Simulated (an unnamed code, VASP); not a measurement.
**AlAs: VASP beside the unnamed code**

File INCAR:

```
SYSTEM = AlAs
ALGO = Normal ; EDIFF = 1E-6
ENCUT = 500 ; GGA = PE
GGA_COMPAT = .False. ; ISIF = 2
ISMEAR = -1 ; IVDW = 12
LASPH = .True. ; LCHARG = .False.
LREAL = .False. ; LWAVE = .False.
NBANDS = 11 ; NELM = 120
PREC = Accurate ; SIGMA = 0.05
```

File KPOINTS:

```
k-points
0
Gamma
  8 8 8
  0 0 0
```

File POSCAR:

```
AlAs
1.0
    0.0000000000      2.7726205221      2.7726205221
    2.7726205221      0.0000000000      2.7726205221
    2.7726205221      2.7726205221      0.0000000000
As Al
1 1
Direct
    0.7500000000      0.7500000000      0.7500000000
    0.0000000000      0.0000000000      0.0000000000
```

input.yaml

```yaml
crystal:
  lattice:
    - [0.0, 2.7726205221, 2.7726205221]
    - [2.7726205221, 0.0, 2.7726205221]
    - [2.7726205221, 2.7726205221, 0.0]
  atoms:
    - { symbol: As, position: [0.75, 0.75, 0.75] }
    - { symbol: Al, position: [0.0, 0.0, 0.0] }
hamiltonian:
  xc: pbe
  pseudopotentials: { kind: paw }
  dispersion: d3bj
kpoints:
  mp_grid: { grid: [8, 8, 8] }
scf:
  occupations: { method: fermi_dirac, width: 0.05 }
output:
  forces: true
  stress: true
  eigenvalues: true
```

Alike in both runs: task single point; functional PBE; dispersion D3(BJ); k mesh 8 × 8 × 8; occupations fermi-dirac, width 0.05 eV; no spin polarisation.

|  | VASP | unnamed code |
| --- | --- | --- |
| version | VASP 6.6.1 | unnamed code |
| potentials or method | VASP PAW PBE potentials, release 64 (As, Al) | unnamed-code PAW |
| plane-wave cutoff (eV) | 500 | 420 |
| valence electrons in the cell | 8 | 18 |

|  | VASP | unnamed code | unnamed code less VASP |
| --- | --- | --- | --- |
| gap on the k mesh at the Fermi level (eV) | 1.32 | 1.33 | +0.012 |
| least direct gap on the mesh (eV) | 2.56 | 2.55 | -0.010 |
| pressure (GPa) | 5.6 | 5.4 | -0.25 |

VASP's potentials hold 8 valence electrons a cell and the unnamed code's 18, so a difference there can come from the potentials and not from the codes.

Cost of the runs:

|  | VASP | unnamed code |
| --- | --- | --- |
| wall time | not given | 1.3 s |
| run on | 1 core | 2 threads |
| processor | Intel Xeon Platinum 8488C (Sapphire Rapids) | Arm Neoverse V2 |
| launch command | `mpirun -np 1 vasp_std > vasp.out` | `dft run input.yaml --threads 2 --pin off --max-ram 5120MiB --backend cpu --events-out ev --progress --plain --runs-dir out` |

Each run was timed once on a host shared with other jobs, which can slow it. A time includes anything else that the run computed. The unnamed code was a development build. These times show the scale of the cost.
